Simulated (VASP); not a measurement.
# Ti2Nb2Ge (I4/mmm) in VASP: relaxation of cell and atoms with PBE

Aim: the relaxation of cell and atoms of Ti2Nb2Ge with PBE.

Program: VASP 6.6.1. These are calculated values, not measurements. Logs are shortened: lines on timing, memory, paths and dates and some standing lists are left out, and cuts for length are marked.

## Step 1: The cell of the first run

Symmetry: I4/mmm, No. 139, tetragonal system. The conventional cell has a = 3.885 Å, b = 3.885 Å, c = 10.194 Å, α = 90.00°, β = 90.00°, γ = 90.00°. Ti (site symmetry -4m2) has 4 Nb at 2.32 Å and 4 Ti at 2.75 Å and 4 Ge at 3.20 Å within 3.3 Å. Nb (site symmetry 4mm) has 4 Ti at 2.32 Å and 1 Nb at 2.57 Å and 4 Ge at 3.03 Å within 3.1 Å. Ge (site symmetry 4/mmm) has 10 Nb at 3.03 to 3.81 Å and 8 Ti at 3.20 Å and 4 Ge at 3.89 Å within 4.0 Å.

## Step 2: Relaxation of cell and atoms, PBE

File INCAR:

```
ALGO     = Normal         # electronic algorithm
EDIFF    = 1E-7           # SCF threshold, eV
EDIFFG   = -0.04          # ionic threshold
ENCUT    = 620            # plane-wave cutoff, eV
GGA      = PE             # functional
GGA_COMPAT= False        
IBRION   = 2              # ionic algorithm
ISIF     = 3              # what is computed and relaxed
ISMEAR   = 0              # smearing method
KPAR     = 8            
LASPH    = True           # aspherical terms in the spheres
LCHARG   = False          # write CHGCAR
LREAL    = False          # projectors in reciprocal space
LWAVE    = False          # write WAVECAR
NELM     = 120            # most SCF steps
NELMIN   = 4            
NSW      = 90             # ionic steps
PREC     = Accurate       # precision mode
SIGMA    = 0.1            # smearing width, eV
```

File KPOINTS:

```
k-points
0
Gamma
  6 6 6
```

File POSCAR:

```
Ti2Nb2Ge
1.0
   -1.9426446429      1.9426446429      5.0970379245
    1.9426446429     -1.9426446429      5.0970379245
    1.9426446429      1.9426446429     -5.0970379245
Ti Nb Ge
2 2 1
Direct
    0.2500000000      0.7500000000      0.5000000000
    0.7500000000      0.2500000000      0.5000000000
    0.6260000000      0.6260000000      0.0000000000
    0.3740000000      0.3740000000      0.0000000000
    0.0000000000      0.0000000000      0.0000000000
```

Potentials or basis: VASP PAW PBE potentials, release 64 (Ti_sv, Nb_sv, Ge_d).

The run is started by

```sh
$ cat potpaw_PBE.64/Ti_sv/POTCAR potpaw_PBE.64/Nb_sv/POTCAR potpaw_PBE.64/Ge_d/POTCAR > POTCAR
$ mpirun -np 8 vasp_std > vasp.out
```

OUTCAR:

```text
EDIFF = 1E-7
   EDIFFG = -0.04
   ENCUT = 620
   GGA = PE
   IBRION = 2
   ISIF = 3
   ISMEAR = 0
   LASPH = True
   LREAL = False
   NELM = 120
   NELMIN = 4
   NSW = 90
   PREC = Accurate

 ion  position               nearest neighbor table
   1  0.250  0.750  0.500-   4 2.32   3 2.32   4 2.32   3 2.32   2 2.75   2 2.75   2 2.75   2 2.75

   2  0.750  0.250  0.500-   4 2.32   3 2.32   4 2.32   3 2.32   1 2.75   1 2.75   1 2.75   1 2.75

   3  0.626  0.626  0.000-   1 2.32   2 2.32   1 2.32   2 2.32   4 2.57
   4  0.374  0.374  0.000-   1 2.32   2 2.32   1 2.32   2 2.32   3 2.57
   5  0.000  0.000  0.000-

  LATTYP: Found a body centered tetragonal cell.
 ALAT       =     3.8852892858
 C/A-ratio  =     2.6237623763

  Lattice vectors:

 A1 = (  -1.9426446429,   1.9426446429,   5.0970379245)
 A2 = (   1.9426446429,  -1.9426446429,   5.0970379245)
 A3 = (   1.9426446429,   1.9426446429,  -5.0970379245)

Analysis of symmetry for initial positions (statically):
=====================================================================
 Subroutine PRICEL returns:
 Original cell was already a primitive cell.

 Routine SETGRP: Setting up the symmetry group for a
 body centered tetragonal supercell.

 Subroutine GETGRP returns: Found 16 space group operations
 (whereof 16 operations were pure point group operations)
 out of a pool of 16 trial point group operations.

The static configuration has the point symmetry D_4h.

Analysis of symmetry for dynamics (positions and initial velocities):
=====================================================================
 Subroutine PRICEL returns:
 Original cell was already a primitive cell.

 Routine SETGRP: Setting up the symmetry group for a
 body centered tetragonal supercell.

 Subroutine GETGRP returns: Found 16 space group operations
 (whereof 16 operations were pure point group operations)
 out of a pool of 16 trial point group operations.

The dynamic configuration has the point symmetry D_4h.

 Subroutine INISYM returns: Found 16 space group operations
 (whereof 16 operations are pure point group operations),
 and found     1 'primitive' translations

----------------------------------------------------------------------------------------

                                     Primitive cell

  volume of cell :      76.9422

  direct lattice vectors                    reciprocal lattice vectors
    -1.942644643  1.942644643  5.097037925     0.000000000  0.257381092  0.098096190
     1.942644643 -1.942644643  5.097037925     0.257381092  0.000000000  0.098096190
     1.942644643  1.942644643 -5.097037925     0.257381092  0.257381092  0.000000000

  length of vectors
     5.790296367  5.790296367  5.790296367     0.275441263  0.275441263  0.363991831

  position of ions in fractional coordinates (direct lattice)
     0.250000000  0.750000000  0.500000000
     0.750000000  0.250000000  0.500000000
     0.626000000  0.626000000  0.000000000
     0.374000000  0.374000000  0.000000000
     0.000000000  0.000000000  0.000000000

  ion indices of the primitive-cell ions
   primitive index   ion index
                 1           1
                 2           2
                 3           3
                 4           4
                 5           5

----------------------------------------------------------------------------------------

 KPOINTS: k-points

Automatic generation of k-mesh.
 Grid dimensions read from file:
 generate k-points for:    6    6    6

 Generating k-lattice:

  Cartesian coordinates                     Fractional coordinates (reciprocal lattice)
     0.000000000  0.042896849  0.016349365     0.166666667  0.000000000  0.000000000
     0.042896849  0.000000000  0.016349365     0.000000000  0.166666667  0.000000000
     0.042896849  0.042896849  0.000000000     0.000000000  0.000000000  0.166666667

  Length of vectors
     0.045906877  0.045906877  0.060665305

  Shift w.r.t. Gamma in fractional coordinates (k-lattice)
     0.000000000  0.000000000  0.000000000

 Subroutine IBZKPT returns following result:
 ===========================================

 Found     30 irreducible k-points:

 Following reciprocal coordinates:
            Coordinates               Weight
  0.000000  0.000000  0.000000      1.000000
  0.166667  0.000000  0.000000      8.000000
  0.333333  0.000000 -0.000000      8.000000
  0.500000  0.000000  0.000000      4.000000
  0.166667  0.166667 -0.000000      8.000000
  0.333333  0.166667 -0.000000     16.000000
[... 16 lines left out ...]
 -0.333333 -0.333333  0.166667      8.000000
 -0.166667 -0.333333  0.166667      8.000000
 [... further k-points ...]
   k-points           NKPTS =     30   k-points in BZ     NKDIM =     30   number of bands    NBANDS=     38
   number of dos      NEDOS =    301   number of ions     NIONS =      5
   total plane-waves  NPLWV = 110592
   dimension x,y,z NGX =    48 NGY =   48 NGZ =   48
   dimension x,y,z NGXF=    96 NGYF=   96 NGZF=   96
   ions per type =               2   2   1
   NGX,Y,Z   is equivalent  to a cutoff of  13.78, 13.78, 13.78 a.u.
   NGXF,Y,Z  is equivalent  to a cutoff of  27.56, 27.56, 27.56 a.u.
 SYSTEM =  unknown system
   PREC   = accura    normal or accurate (medium, high low for compatibility)
   ISTART =      0    job   : 0-new  1-cont  2-samecut
   ICHARG =      2    charge: 1-file 2-atom 10-const
   ISPIN  =      1    spin polarized calculation?
   LNONCOLLINEAR =      F non collinear calculations
   LSORBIT =      F    spin-orbit coupling
   LASPH  =      T    aspherical Exc in radial PAW
   ENCUT  =  620.0 eV  45.57 Ry    6.75 a.u.  11.76 11.76 11.76*2*pi/ulx,y,z
   NELM   =    120;   NELMIN=  4; NELMDL= -5     # of ELM steps
   EDIFF  = 0.1E-06   stopping-criterion for ELM
   LREAL  =      F    real-space projection
   EDIFFG = -.4E-01   stopping-criterion for IOM
   NSW    =     90    number of steps for IOM
   IBRION =      2    ionic relax: 0-MD 1-quasi-New 2-CG
   NFREE  =      1    steps in history (QN), initial steepest desc. (CG)
   ISIF   =      3    stress and relaxation
   ISYM   =      2    0-nonsym 1-usesym 2-fastsym
   POTIM  = 0.5000    time-step for ionic-motion
   TEBEG  =    0.0;   TEEND  =   0.0 temperature during run
   PSTRESS=    0.0 pullay stress
   NELECT =      64.0000    total number of electrons
   NUPDOWN=      -1.0000    fix difference up-down
   EMIN   =  10.00;   EMAX   =-10.00  energy-range for DOS
   EFERMI =   0.00;   METHOD = LEGACY
   ISMEAR =     0;   SIGMA  =   0.10  broadening in eV -4-tet -1-fermi 0-gaus
   EFERMI_NEDOS =   21; number of points for ismear=-14 and -15
   IALGO  =     38    algorithm
   IMIX   =      4    mixing-type and parameters
     AMIX     =   0.40;   BMIX     =  1.00
     AMIX_MAG =   1.60;   BMIX_MAG =  1.00
  volume/ion in A,a.u.               =      15.39       103.85
  Fermi-wavevector in a.u.,A,eV,Ry     =   1.539619  2.909458 32.251617  2.370427
  Thomas-Fermi vector in A             =   2.645822
   LORBIT       =      0    0 simple, 1 ext, 2 COOP (PROOUT), +10 PAW based schemes
   GGA     = PE    functional components
   LHFCALC =     F    Hartree Fock is set to
   AEXX    =    0.0000 exact exchange contribution
   IVDW    =     0    specifies the selected vdW correction
   LEPSILON=     F    determine dielectric tensor
   LRPA    =     F    only Hartree local field effects (RPA)
 conjugate gradient relaxation of ions
 non-spin polarized calculation
 Gauss-broadening in eV      SIGMA  =   0.10
  energy-cutoff  :      620.00
  volume of cell :       76.94
 maximum number of plane-waves:      2715
   NGX = 23   NGY = 23   NGZ = 23

--------------------------------------- Ionic step        1  -------------------------------------------

 number of electron      64.0000001 magnetization

 Free energy of the ion-electron system (eV)
  ---------------------------------------------------
  ext. energy  EPLUGINS =         0.00000000
  ---------------------------------------------------
  free energy    TOTEN  =       -33.08361398 eV

  energy without entropy =      -33.06231089  energy(sigma->0) =      -33.07296244

 E-fermi :  10.8119     XC(G=0): -12.4627

 val. band max:       10.8078797032   @ k =   0.5000   0.5000   0.3333
 cond. band min:      10.8182545818   @ k =   0.1667   0.1667  -0.0000
 fundamental gap:      0.0103748785
 Fermi energy:        10.8119162116

 k-point     1 :       0.0000    0.0000    0.0000
  band No.  band energies     occupation
      1     -45.1251      2.00000
      2     -44.7494      2.00000
      3     -42.9618      2.00000
      4     -42.8963      2.00000
      5     -22.1702      2.00000
      6     -22.1702      2.00000
[... 973 lines left out ...]
     37      13.2678      0.00000
     38      13.6931      0.00000

 [... further k-points ...]

------------------------ aborting loop because EDIFF is reached ----------------------------------------

  FORCE on cell =-STRESS in cart. coord.  units (eV):
  Direction    XX          YY          ZZ          XY          YZ          ZX
  --------------------------------------------------------------------------------------
  -------------------------------------------------------------------------------------
  Total       16.2771425     16.2771425     13.9801477      0.0000000      0.0000000     -0.0000000
  in kB      338.9410442    338.9410442    291.1104228      0.0000000      0.0000000     -0.0000000
  external PRESSURE =     322.9975038 kB  Pullay stress =       0.0000000 kB
[... 98 lines left out ...]
  FREE ENERGIE OF THE ION-ELECTRON SYSTEM (eV)
  ---------------------------------------------------
  free  energy   TOTEN  =       -35.8757722101 eV

  energy  without entropy=      -35.8251968385  energy(sigma->0) =      -35.85048452

[... ionic steps 4 to 16 ...]

--------------------------------------- Ionic step       17  -------------------------------------------

 number of electron      64.0000006 magnetization

------------------------ aborting loop because EDIFF is reached ----------------------------------------
[... 73 lines left out ...]
--------------------------------------- Ionic step       19  -------------------------------------------

 number of electron      63.9999993 magnetization

 Free energy of the ion-electron system (eV)
  ---------------------------------------------------
  ext. energy  EPLUGINS =         0.00000000
  ---------------------------------------------------
  free energy    TOTEN  =       -38.05447825 eV

  energy without entropy =      -38.01531150  energy(sigma->0) =      -38.03489488

 E-fermi :   8.9728     XC(G=0): -11.6389

 val. band max:        8.9659362154   @ k =  -0.3333   0.3333   0.0000
 cond. band min:       8.9944801676   @ k =   0.5000   0.5000  -0.0000
 fundamental gap:      0.0285439522
 Fermi energy:         8.9728039862

 k-point     1 :       0.0000    0.0000    0.0000
  band No.  band energies     occupation
      1     -47.5345      2.00000
      2     -47.2184      2.00000
      3     -46.0065      2.00000
      4     -45.7543      2.00000
      5     -24.1107      2.00000
      6     -24.1107      2.00000
[... 973 lines left out ...]
     37      10.4448      0.00000
     38      10.5460      0.00000

 [... further k-points ...]

------------------------ aborting loop because EDIFF is reached ----------------------------------------

  FORCE on cell =-STRESS in cart. coord.  units (eV):
  Direction    XX          YY          ZZ          XY          YZ          ZX
  --------------------------------------------------------------------------------------
  -------------------------------------------------------------------------------------
  Total        0.0886083      0.0886083     -0.0160459      0.0000000      0.0000000     -0.0000000
  in kB        1.5408755      1.5408755     -0.2790349      0.0000000      0.0000000     -0.0000000
  external PRESSURE =       0.9342387 kB  Pullay stress =       0.0000000 kB
[... 20 lines left out ...]
  FREE ENERGIE OF THE ION-ELECTRON SYSTEM (eV)
  ---------------------------------------------------
  free  energy   TOTEN  =       -38.0544782499 eV

  energy  without entropy=      -38.0153115018  energy(sigma->0) =      -38.03489488

 reached required accuracy - stopping structural energy minimisation
```

It took 23 min on 8 MPI ranks of Intel Xeon Platinum 8259CL at 2.50GHz (Skylake/Cascade Lake), shared host; peak memory 0.44 GiB.

Results:

- Free energy: -38.0545 eV
- Relaxed volume: 18.43 Å³/atom
- Relaxed cell: a = 7.413 Å, b = 7.413 Å, c = 7.413 Å, α = 151.57°, β = 151.57°, γ = 40.64°
- Space group after relaxing (to 0.1 Å): I4/mmm (No. 139)
- Energy gained by relaxing: 994.2 meV/atom
- Ionic steps: 19
- Pressure after relaxing: 0.1 GPa
- Largest force after relaxing: 0.024 eV/Å
- Band gap on the k mesh: zero (bands 32 and 33 overlap by 0.73 eV)

Forces in eV/Å, atoms in the order of the input:
```
Ti   0.000  0.000  0.000
Ti   0.000  0.000  0.000
Nb   0.000  0.000 -0.024
Nb   0.000  0.000  0.024
Ge   0.000  0.000  0.000
```

Stress tensor (GPa, compression positive):
```
 0.15  0.00  0.00
 0.00  0.15  0.00
 0.00  0.00 -0.03
```

The path:
| step | energy change (eV) | largest force (eV/Å) | pressure (GPa) | volume (Å³) |
| --- | --- | --- | --- | --- |
| 1 | 0.0000 | 5.0233 | 32.30 | 76.94 |
| 2 | -2.3625 | 0.8238 | -10.40 | 116.90 |
| 3 | -2.7922 | 2.0221 | -2.88 | 102.36 |
| 4 | -3.4320 | 0.5000 | -1.47 | 100.32 |
| 5 | -3.6644 | 1.9230 | 0.50 | 98.59 |
| 6 | -3.9730 | 2.0984 | -0.22 | 97.96 |
| 7 | -4.6128 | 2.3933 | -0.82 | 95.21 |
| 8 | -3.6428 | 4.1675 | 15.39 | 86.39 |
| 9 | -4.7147 | 2.6225 | 1.35 | 93.13 |
| 10 | -4.7130 | 2.6410 | 2.11 | 92.51 |
| 11 | -4.9115 | 0.8515 | -1.30 | 93.91 |
| 12 | -4.9327 | 0.1878 | -2.96 | 94.86 |
| 13 | -4.9337 | 0.2839 | -2.70 | 94.70 |
| 14 | -4.9611 | 0.1791 | -0.67 | 92.80 |
| 15 | -4.9645 | 0.1232 | 0.42 | 91.86 |
| 16 | -4.9645 | 0.1265 | 0.36 | 91.91 |
| 17 | -4.9671 | 0.0767 | 0.22 | 92.02 |
| 18 | -4.9703 | 0.0560 | -0.16 | 92.31 |
| 19 | -4.9709 | 0.0236 | 0.09 | 92.13 |

Final structure:
```yaml
crystal:
  lattice:
    - [-1.82021, 1.82021, 6.95210]
    - [1.82021, -1.82021, 6.95210]
    - [1.82021, 1.82021, -6.95210]
  atoms:
    - { symbol: Ti, position: [0.25000, 0.75000, 0.50000] }
    - { symbol: Ti, position: [0.75000, 0.25000, 0.50000] }
    - { symbol: Nb, position: [0.58846, 0.58846, 0.00000] }
    - { symbol: Nb, position: [0.41154, 0.41154, 0.00000] }
    - { symbol: Ge, position: [0.00000, 0.00000, 0.00000] }
```

Levels at points of the mesh, in eV from the Fermi level:
| k point | band 28 | band 29 | band 30 | band 31 | band 32 | band 33 | band 34 | band 35 | band 36 | band 37 |
| --- | --- | --- | --- | --- | --- | --- | --- | --- | --- | --- |
| (0.00, 0.00, 0.00) | -2.05 | -1.31 | -1.30 | -1.23 | -0.16 | 0.05 | 0.05 | 1.01 | 1.53 | 1.70 |
| (0.50, 0.00, 0.00) | -1.70 | -1.30 | -1.20 | 0.12 | 0.26 | 0.36 | 0.61 | 0.74 | 0.84 | 1.27 |
| (0.50, 0.50, 0.00) | -1.68 | -1.04 | -0.45 | -0.12 | 0.02 | 0.29 | 0.72 | 1.70 | 1.83 | 2.07 |
| (0.50, 0.50, 0.50) | -1.91 | -1.28 | -0.81 | -0.81 | -0.62 | -0.37 | 0.02 | 0.84 | 1.10 | 1.87 |

Caveat: the volume moved by over 15 % at a fixed basis, so the end points are rough.

The gap in the log of VASP goes by the Fermi energy; the results here count the filled bands.